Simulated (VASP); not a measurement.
# Ga2As2Br in VASP: relaxation of the atoms with PBE

Aim: the relaxation of the atoms of Ga2As2Br with PBE.

Program: VASP 6.6.1. These are calculated values, not measurements. Logs are shortened: lines on timing, memory, paths and dates and some standing lists are left out, and cuts for length are marked.

### 1 The cell of the first run

The cell holds a slab with vacuum, 5 atoms: a = 4.063 Å, b = 4.063 Å, c = 19.672 Å, α = 90.00°, β = 90.00°, γ = 120.00°.

### 2 Relaxation of the atoms, PBE, collinear spin

INCAR

```
SYSTEM = Ga2As2Br
PREC = Accurate
ENCUT = 450
EDIFF = 1E-7
ISMEAR = 0
SIGMA = 0.05
LREAL = .FALSE.
LASPH = .TRUE.
NELM = 200
ALGO = Normal
ISIF = 2
LWAVE = .FALSE.
LCHARG = .FALSE.
ISPIN = 2
MAGMOM = 0 0 0 0 1
LORBIT = 11
LDIPOL = .TRUE.
IDIPOL = 3
DIPOL = 0.5 0.5 0.357
GGA = PE
IBRION = 2
NSW = 36
EDIFFG = -0.025
GGA_COMPAT = .FALSE.
NELMIN = 4
NELMDL = -8
KPAR = 4
```

KPOINTS

```
regular mesh
0
G
  9 9 1
  0 0 0
```

POSCAR

```
Ga2As2Br
1.0
    4.0629609254      0.0000000000      0.0000000000
   -2.0314804627      3.5186273759      0.0000000000
    0.0000000000      0.0000000000     19.6715434482
As Ga Br
2 2 1
Selective dynamics
Direct
    0.0000000000      0.0000000000      0.2033394080  F F F
    0.3333333333      0.6666666667      0.3841855411  F F F
    0.3333333333      0.6666666667      0.2454992126  F F F
    0.6666666667      0.3333333333      0.4153992019  F F F
    0.6666666667      0.3333333333      0.5384195437  F F T
```

Potentials or basis: VASP PAW PBE potentials, release 64 (As, Ga_d, Br).

On the command line:

```
$ cat potpaw_PBE.64/As/POTCAR potpaw_PBE.64/Ga_d/POTCAR potpaw_PBE.64/Br/POTCAR > POTCAR
$ mpirun -np 4 vasp_std > vasp.out
```

OUTCAR:

```text
SYSTEM = Ga2As2Br
   PREC = Accurate
   ENCUT = 450
   EDIFF = 1E-7
   ISMEAR = 0
   LREAL = .FALSE.
   LASPH = .TRUE.
   NELM = 200
   ISIF = 2
   ISPIN = 2
   LORBIT = 11
   GGA = PE
   IBRION = 2
   NSW = 36
   EDIFFG = -0.025
   NELMIN = 4
   NELMDL = -8

 ion  position               nearest neighbor table
   1  0.000  0.000  0.203-   3 2.49   3 2.49   3 2.49
   2  0.333  0.667  0.384-   4 2.42   4 2.42   4 2.42   3 2.73
   3  0.333  0.667  0.245-   1 2.49   1 2.49   1 2.49   2 2.73
   4  0.667  0.333  0.415-   5 2.42   2 2.42   2 2.42   2 2.42
   5  0.667  0.333  0.538-   4 2.42

  LATTYP: Found a hexagonal cell.
 ALAT       =     4.0629609254
 C/A-ratio  =     4.8416767499

  Lattice vectors:

 A1 = (   4.0629609254,   0.0000000000,   0.0000000000)
 A2 = (  -2.0314804627,   3.5186273759,   0.0000000000)
 A3 = (   0.0000000000,   0.0000000000,  19.6715434482)

Analysis of symmetry for initial positions (statically):
=====================================================================
 Subroutine PRICEL returns:
 Original cell was already a primitive cell.

 Routine SETGRP: Setting up the symmetry group for a
 hexagonal supercell.

 Subroutine GETGRP returns: Found  6 space group operations
 (whereof  6 operations were pure point group operations)
 out of a pool of 24 trial point group operations.

The static configuration has the point symmetry C_3v.

Analysis of symmetry for dynamics (positions and initial velocities):
=====================================================================
 Subroutine PRICEL returns:
 Original cell was already a primitive cell.

 Routine SETGRP: Setting up the symmetry group for a
 hexagonal supercell.

 Subroutine GETGRP returns: Found  6 space group operations
 (whereof  6 operations were pure point group operations)
 out of a pool of 24 trial point group operations.

The dynamic configuration has the point symmetry C_3v.

Analysis of constrained symmetry for selective dynamics:
=====================================================================
 Subroutine PRICEL returns:
 Original cell was already a primitive cell.

 Routine SETGRP: Setting up the symmetry group for a
 hexagonal supercell.

 Subroutine GETGRP returns: Found  6 space group operations
 (whereof  6 operations were pure point group operations)
 out of a pool of 24 trial point group operations.

The constrained configuration has the point symmetry C_3v.

Analysis of structural, dynamic, and magnetic symmetry:
=====================================================================
 Subroutine PRICEL returns:
 Original cell was already a primitive cell.

 Routine SETGRP: Setting up the symmetry group for a
 hexagonal supercell.

 Subroutine GETGRP returns: Found  6 space group operations
 (whereof  6 operations were pure point group operations)
 out of a pool of 24 trial point group operations.

The overall configuration has the point symmetry C_3v.

 Subroutine INISYM returns: Found  6 space group operations
 (whereof  6 operations are pure point group operations),
 and found     1 'primitive' translations

----------------------------------------------------------------------------------------

                                     Primitive cell

  volume of cell :     281.2253

  direct lattice vectors                    reciprocal lattice vectors
     4.062960925  0.000000000  0.000000000     0.246125921  0.142100867  0.000000000
    -2.031480463  3.518627376  0.000000000     0.000000000  0.284201734  0.000000000
     0.000000000  0.000000000 19.671543448     0.000000000  0.000000000  0.050834852

  length of vectors
     4.062960925  4.062960925 19.671543448     0.284201734  0.284201734  0.050834852

  position of ions in fractional coordinates (direct lattice)
     0.000000000  0.000000000  0.203339408
     0.333333333  0.666666667  0.384185541
[... 54 lines left out ...]
   total plane-waves  NPLWV = 109760
   dimension x,y,z NGX =    28 NGY =   28 NGZ =  140
   dimension x,y,z NGXF=    56 NGYF=   56 NGZF=  280
   ions per type =               2   2   1
   NGX,Y,Z   is equivalent  to a cutoff of  11.46, 11.46, 11.83 a.u.
   NGXF,Y,Z  is equivalent  to a cutoff of  22.91, 22.91, 23.66 a.u.
 SYSTEM =  Ga2As2Br
   PREC   = accura    normal or accurate (medium, high low for compatibility)
   ISTART =      0    job   : 0-new  1-cont  2-samecut
   ICHARG =      2    charge: 1-file 2-atom 10-const
   ISPIN  =      2    spin polarized calculation?
   LNONCOLLINEAR =      F non collinear calculations
   LSORBIT =      F    spin-orbit coupling
   LASPH  =      T    aspherical Exc in radial PAW
   ENCUT  =  450.0 eV  33.07 Ry    5.75 a.u.   7.03  7.03 34.03*2*pi/ulx,y,z
   NELM   =    200;   NELMIN=  4; NELMDL= -8     # of ELM steps
   EDIFF  = 0.1E-06   stopping-criterion for ELM
   LREAL  =      F    real-space projection
   EDIFFG = -.3E-01   stopping-criterion for IOM
   NSW    =     36    number of steps for IOM
   IBRION =      2    ionic relax: 0-MD 1-quasi-New 2-CG
   NFREE  =      1    steps in history (QN), initial steepest desc. (CG)
   ISIF   =      2    stress and relaxation
   ISYM   =      2    0-nonsym 1-usesym 2-fastsym
   POTIM  = 0.5000    time-step for ionic-motion
   TEBEG  =    0.0;   TEEND  =   0.0 temperature during run
   PSTRESS=    0.0 pullay stress
   NELECT =      43.0000    total number of electrons
   NUPDOWN=      -1.0000    fix difference up-down
   EMIN   =  10.00;   EMAX   =-10.00  energy-range for DOS
   EFERMI =   0.00;   METHOD = LEGACY
   ISMEAR =     0;   SIGMA  =   0.05  broadening in eV -4-tet -1-fermi 0-gaus
   EFERMI_NEDOS =   21; number of points for ismear=-14 and -15
   IALGO  =     38    algorithm
   IMIX   =      4    mixing-type and parameters
     AMIX     =   0.40;   BMIX     =  1.00
     AMIX_MAG =   1.60;   BMIX_MAG =  1.00
  volume/ion in A,a.u.               =      56.25       379.56
  Fermi-wavevector in a.u.,A,eV,Ry     =   0.875413  1.654290 10.426790  0.766347
  Thomas-Fermi vector in A             =   1.995080
   LORBIT       =     11    0 simple, 1 ext, 2 COOP (PROOUT), +10 PAW based schemes
   GGA     = PE    functional components
   LHFCALC =     F    Hartree Fock is set to
   AEXX    =    0.0000 exact exchange contribution
   IVDW    =     0    specifies the selected vdW correction
   LEPSILON=     F    determine dielectric tensor
   LRPA    =     F    only Hartree local field effects (RPA)
 conjugate gradient relaxation of ions
 spin polarized calculation
 Gauss-broadening in eV      SIGMA  =   0.05
  energy-cutoff  :      450.00
  volume of cell :      281.23
 maximum number of plane-waves:      6116
   NGX = 15   NGY = 15   NGZ = 69

 dipolmoment           0.000000      0.000000     -0.066839 electrons x Angstroem

--------------------------------------- Ionic step        1  -------------------------------------------

 number of electron      43.0000000 magnetization       0.9404761

 Free energy of the ion-electron system (eV)
  ---------------------------------------------------
  ext. energy  EPLUGINS =         0.00000000
  ---------------------------------------------------
  free energy    TOTEN  =       -17.69161450 eV

  energy without entropy =      -17.68772540  energy(sigma->0) =      -17.68966995

------------------------ aborting loop because EDIFF is reached ----------------------------------------

  FORCE on cell =-STRESS in cart. coord.  units (eV):
  Direction    XX          YY          ZZ          XY          YZ          ZX
  --------------------------------------------------------------------------------------
  -------------------------------------------------------------------------------------
  Total        0.9375200      0.9375200     -2.9916106      0.0000000     -0.0000000      0.0000000
  in kB        5.3411747      5.3411747    -17.0435979      0.0000000     -0.0000000      0.0000000
  external PRESSURE =      -2.1204162 kB  Pullay stress =       0.0000000 kB
[... 65 lines left out ...]
--------------------------------------- Ionic step        3  -------------------------------------------

 number of electron      42.9999999 magnetization       0.9495267

 dipolmoment           0.000000      0.000000      0.113818 electrons x Angstroem

 Free energy of the ion-electron system (eV)
  ---------------------------------------------------
  ext. energy  EPLUGINS =         0.00000000
  ---------------------------------------------------
  free energy    TOTEN  =       -17.71096656 eV

  energy without entropy =      -17.70745658  energy(sigma->0) =      -17.70921157

 E-fermi :  -2.2500     XC(G=0):  -4.6964

 val. band max:       -2.2757530583   @ k =   0.4444  -0.0000   0.0000
 cond. band min:      -2.2380438877   @ k =   0.4444   0.1111   0.0000
 fundamental gap:      0.0377091706
 Fermi energy:        -2.2499586737

 spin component 1

 k-point     1 :       0.0000    0.0000    0.0000
  band No.  band energies     occupation
      1     -16.9670      1.00000
      2     -16.7374      1.00000
      3     -16.7374      1.00000
      4     -16.6472      1.00000
      5     -16.6472      1.00000
      6     -16.5613      1.00000
[... 337 lines left out ...]
     25       3.0327      0.00000
     26       3.4041      0.00000
 Fermi energy:        -2.2499586737

 spin component 2

 k-point     1 :       0.0000    0.0000    0.0000
  band No.  band energies     occupation
      1     -16.9428      1.00000
      2     -16.7325      1.00000
      3     -16.7325      1.00000
      4     -16.6469      1.00000
      5     -16.6469      1.00000
      6     -16.5432      1.00000
[... 337 lines left out ...]
     25       3.2128      0.00000
     26       3.5193      0.00000

------------------------ aborting loop because EDIFF is reached ----------------------------------------

 vacuum level on the upper side and lower side of the slab       (xc-potential included)         0.693        -0.735

  FORCE on cell =-STRESS in cart. coord.  units (eV):
  Direction    XX          YY          ZZ          XY          YZ          ZX
  --------------------------------------------------------------------------------------
  -------------------------------------------------------------------------------------
  Total        1.0442962      1.0442962     -1.6634799      0.0000000      0.0000000      0.0000000
  in kB        5.9494922      5.9494922     -9.4770633      0.0000000      0.0000000      0.0000000
  external PRESSURE =       0.8073070 kB  Pullay stress =       0.0000000 kB
[... 20 lines left out ...]
  FREE ENERGIE OF THE ION-ELECTRON SYSTEM (eV)
  ---------------------------------------------------
  free  energy   TOTEN  =       -17.7109665557 eV

  energy  without entropy=      -17.7074565752  energy(sigma->0) =      -17.70921157

 reached required accuracy - stopping structural energy minimisation

 vacuum level on the upper side and lower side of the slab         4.450         2.998

 total charge

# of ion       s       p       d       tot
------------------------------------------
    1        1.251   1.460   0.022   2.733
    2        1.227   1.536   0.028   2.791
    3        0.897   0.705   9.974  11.575
    4        0.868   0.790  10.016  11.674
    5        1.620   3.199   0.015   4.834
--------------------------------------------------
tot          5.863   7.690  20.055  33.608

 magnetization (x)

# of ion       s       p       d       tot
------------------------------------------
    1        0.008   0.227  -0.000   0.235
    2        0.003   0.133   0.000   0.136
    3       -0.008   0.014   0.012   0.018
    4       -0.003   0.001   0.007   0.005
    5        0.004   0.110  -0.000   0.114
--------------------------------------------------
tot          0.003   0.486   0.018   0.507
```

It took 4.3 min on 4 MPI ranks of Intel Xeon Platinum 8488C (Sapphire Rapids), shared host; peak memory 0.5 GiB.

What came out:

```
Free energy                                           : -17.7110 eV
Energy gained by relaxing                             : 3.9 meV/atom
Ionic steps                                           : 3
Net moment                                            : 0.95 μB per cell
Site moments                                          : As +0.23, +0.14; Ga +0.02, +0.01; Br +0.11 μB
Valence electrons inside the program's atomic spheres : As 2.73, 2.79; Ga 11.57, 11.67; Br 4.83
```

Step by step:
```
step  energy change (eV)  largest force on free atoms (eV/Å)  pressure (GPa)
   1              0.0000                              0.5489           -0.21
   2             -0.0120                              0.3531           -0.10
   3             -0.0194                              0.0047            0.08
```

Final structure:
```xyz
5
Lattice="4.0630 0.0000 0.0000 -2.0315 3.5186 0.0000 0.0000 0.0000 19.6715" Properties=species:S:1:pos:R:3 pbc="T T T"
As    0.0000    0.0000    4.0000
As    0.0000    2.3458    7.5575
Ga    0.0000    2.3458    4.8293
Ga    2.0315    1.1729    8.1715
Br    2.0315    1.1729   10.5254
```

Levels at points of the mesh, in eV from the Fermi level:
Spin up:
| k point | band 20 | band 21 | band 22 | band 23 | band 24 | band 25 |
| --- | --- | --- | --- | --- | --- | --- |
| (0.00, 0.00, 0.00) | -0.22 | 0.05 | 0.05 | 0.99 | 1.33 | 4.41 |
Spin down:
| k point | band 18 | band 19 | band 20 | band 21 | band 22 | band 23 | band 24 | band 25 |
| --- | --- | --- | --- | --- | --- | --- | --- | --- |
| (0.00, 0.00, 0.00) | -0.07 | -0.07 | 0.10 | 0.22 | 0.22 | 1.11 | 1.55 | 4.62 |

Caveat: a moment this small can come from the mesh or the smearing.
